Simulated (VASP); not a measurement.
Set up this calculation in VASP 6.6.1, as the native input.

```
Task                   : single point
Functional             : PBE
Potentials or basis    : VASP PAW PBE potentials, release 64 (In_d, Ga_d, Pd, Se)
Cutoff                 : 500 eV
k mesh                 : 12 × 12 × 12
Occupations            : gaussian, width 0.1 eV
Spin                   : no spin polarisation
Dipole correction      : no
Further INCAR settings : ALGO = Normal; EDIFF = 1e-06; NBANDS = 32
```

The structure of InGaPdSe2 lies in POSCAR:

```
InGaPdSe2
1.0
   -1.9093605612      1.9093605612      7.3317324178
    1.9093605612     -1.9093605612      7.3317324178
    1.9093605612      1.9093605612     -7.3317324178
In Ga Pd Se
1 1 1 2
Direct
    0.0000000000      0.0000000000      0.0000000000
    0.7500000000      0.2500000000      0.5000000000
    0.2500000000      0.7500000000      0.5000000000
    0.6211703441      0.6211703441      0.0000000000
    0.3788296559      0.3788296559      0.0000000000
```

These files were run (other wordings do the same):

INCAR

```
PREC = Accurate
ENCUT = 500
EDIFF = 1E-6
ISMEAR = 0
SIGMA = 0.1
LREAL = False
LASPH = True
NELM = 120
ALGO = Normal
ISIF = 2
LWAVE = False
LCHARG = True
GGA = PE
LELF = True
LVHAR = True
NBANDS = 32
GGA_COMPAT = False
```

KPOINTS

```
regular mesh
0
Gamma
  12 12 12
```

Potentials or basis: VASP PAW PBE potentials, release 64 (In_d, Ga_d, Pd, Se).

Command:

```bash
$ cat potpaw_PBE.64/In_d/POTCAR potpaw_PBE.64/Ga_d/POTCAR potpaw_PBE.64/Pd/POTCAR potpaw_PBE.64/Se/POTCAR > POTCAR
$ mpirun -np 1 vasp_std > vasp.out
```

It gave:

| Quantity | Value |
| --- | --- |
| Pressure | 1.6 GPa |
| Largest force | 0.019 eV/Å |
| Band gap on the k mesh | zero (bands 24 and 25 overlap by 0.39 eV) |

Caveat: spin-orbit coupling is left out, which moves the levels of the heavy elements.

Wall time 38 min on 1 thread of Oxide Virtual Turin-like Processor (shared host), peak memory 0.88 GiB.
